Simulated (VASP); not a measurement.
Input of a VASP 6.6.1 run:

The input POSCAR:

```
Zn16O17
1.0
    6.5598299800      0.0000000000      0.0000000000
   -3.2799149900      5.6809794100      0.0000000000
    0.0000000000      0.0000000000     10.5880969600
Zn O
16 17
Direct
    0.3221338100      0.1629762800      0.2538351100
    0.1367938700      0.3394081800      0.0148427300
    0.3246291600      0.1630485100      0.7310891200
    0.1582008100      0.3349115300      0.4970877200
    0.3289241000      0.6717887200      0.2527975200
    0.1449718900      0.8107626000      0.0031706800
    0.3214780300      0.6621354300      0.7526557400
    0.1552694200      0.8280207900      0.5001933900
    0.8196413500      0.1565804600      0.2561376900
    0.6816773000      0.3374246500      0.0150931500
    0.8269032000      0.1685405400      0.7492703000
    0.6610352700      0.3350747000      0.4963992900
    0.8248225800      0.6715973100      0.2523845000
    0.6526757200      0.8239073800     -0.0026296600
    0.8235295300      0.6614538700      0.7526641100
    0.6569206400      0.8307177800      0.5072468300
    0.3235914300      0.1633224500      0.4395316700
    0.1557517700      0.3334727100      0.1980817800
    0.4184894000      0.1177520500      0.9160787700
    0.1585868300      0.3352700600      0.6814399100
    0.3282344200      0.6691637900      0.4378914600
    0.1576520300      0.8331141300      0.1880871900
    0.3163892200      0.6496343100      0.9400398800
    0.1528929800      0.8229312400      0.6853416500
    0.8227961700      0.1609923800      0.4405770300
    0.6593151800      0.3327556300      0.1982229700
    0.8171093600      0.1538479800      0.9359030500
    0.6632381300      0.3356568700      0.6804073300
    0.8237688800      0.6693198700      0.4373849600
    0.6568615800      0.8317101700      0.1846955600
    0.8122267400      0.6474547700      0.9399116800
    0.6567958900      0.8303514500      0.6937178200
    0.1757683700      0.1142016100     -0.0815432100
```

File INCAR.step1:

```
PREC = Accurate
ENCUT = 520
EDIFF = 1E-5
ISMEAR = -1
SIGMA = 0.01
LREAL = Auto
LASPH = True
NELM = 120
ALGO = Normal
ISIF = 2
LWAVE = True
NBANDS = 169
GGA = PE
GGA_COMPAT = False
```

Contents of INCAR.step2:

```
PREC = Accurate
ENCUT = 520
EDIFF = 1E-6
ISMEAR = -1
SIGMA = 0.01
LREAL = Auto
LASPH = True
NELM = 120
ALGO = Normal
ISIF = 2
LWAVE = False
LCHARG = True
GGA = PE
LHFCALC = True
AEXX = 0.25
PRECFOCK = Fast
LELF = True
LVHAR = True
NBANDS = 169
ISTART = 1
GGA_COMPAT = False
```

The input KPOINTS:

```
Automatic mesh
0
Gamma
  1 1 1
```

Potentials or basis: VASP PAW PBE potentials, release 64 (Zn, O).

Run with:

```sh
$ cat potpaw_PBE.64/Zn/POTCAR potpaw_PBE.64/O/POTCAR > POTCAR
$ cp INCAR.step1 INCAR
$ mpirun -np 1 vasp_gam > vasp.out
$ cp INCAR.step2 INCAR
$ mpirun -np 1 vasp_gam > vasp.out
```

Predict the band gap on the k mesh.

3.38 eV.

Estimate the pressure.

0.0 GPa.

Stress tensor (GPa, compression positive):
```
 0.16  0.02 -0.06
 0.02  2.11  0.13
-0.06  0.13 -2.32
```

Caveat: the k points lie up to 1.11 Å⁻¹ apart; the PAW data sets were made with another functional, which shifts forces and pressure a little.

Timing: the PBE0 single point behind this (33 atoms in its input) took 10 min of wall time on one MPI rank of AMD EPYC 7R13 (Zen 3). The host was shared with other jobs.
